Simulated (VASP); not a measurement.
# AlN: relaxation of cell and atoms with r2SCAN

The system is AlN.

```
Al N
1.0
     0.00000    2.18399    2.18399
     2.18399    0.00000    2.18399
     2.18399    2.18399    0.00000
Al N
1 1
Direct
  0.00000 0.00000 0.00000
  0.75000 0.75000 0.75000
```

| Property | Result |
| --- | --- |
| Program | VASP 6.6.1 |
| Task | relaxation of cell and atoms |
| Functional | r2SCAN |
| Potentials or basis | VASP PAW PBE potentials, release 64 (Al, N) |
| Cutoff | 660 eV |
| k mesh | 10 × 10 × 10 |
| Occupations | gaussian, width 0.02 eV |
| Spin | no spin polarisation |
| Dipole correction | no |
| Further INCAR settings | ALGO = Normal; EDIFF = 1e-07; IBRION = 2; EDIFFG = -0.002; NSW = 100; ISIF = 3 |

```json
{
  "Relaxed volume": "10.41 Å³/atom",
  "Relaxed cell": "a = 3.088 Å, b = 3.088 Å, c = 3.088 Å, α = 60.00°, β = 60.00°, γ = 60.00°",
  "Space group after relaxing (to 0.1 Å)": "F-43m (No. 216)",
  "Energy gained by relaxing": "0.0 meV/atom",
  "Ionic steps": "4",
  "Pressure after relaxing": "0.0 GPa",
  "Band gap on the k mesh": "3.94 eV (least direct gap 4.90 eV)"
}
```

Final structure:
```yaml
crystal:
  lattice:
    - [0.00000, 2.18365, 2.18365]
    - [2.18365, 0.00000, 2.18365]
    - [2.18365, 2.18365, 0.00000]
  atoms:
    - { symbol: Al, position: [0.00000, 0.00000, 0.00000] }
    - { symbol: N, position: [0.75000, 0.75000, 0.75000] }
```

Levels at points of the mesh, in eV from the valence-band top:
```
           k point  band 2  band 3  band 4  band 5  band 6  band 7
(0.00, 0.00, 0.00)    0.00    0.00    0.00    4.90   13.53   13.53
(0.50, 0.00, 0.00)   -5.90   -0.49   -0.49    8.22   10.83   11.95
(0.50, 0.50, 0.00)   -4.95   -1.81   -1.81    3.94    9.48   15.21
```

It took 2.6 min on 1 thread of Intel(R) Xeon(R) Processor (Emerald Rapids) (shared host), peak memory 0.16 GiB.

Caveat: the PAW data sets were made with another functional, which shifts forces and pressure a little. A k mesh can miss the band edges.
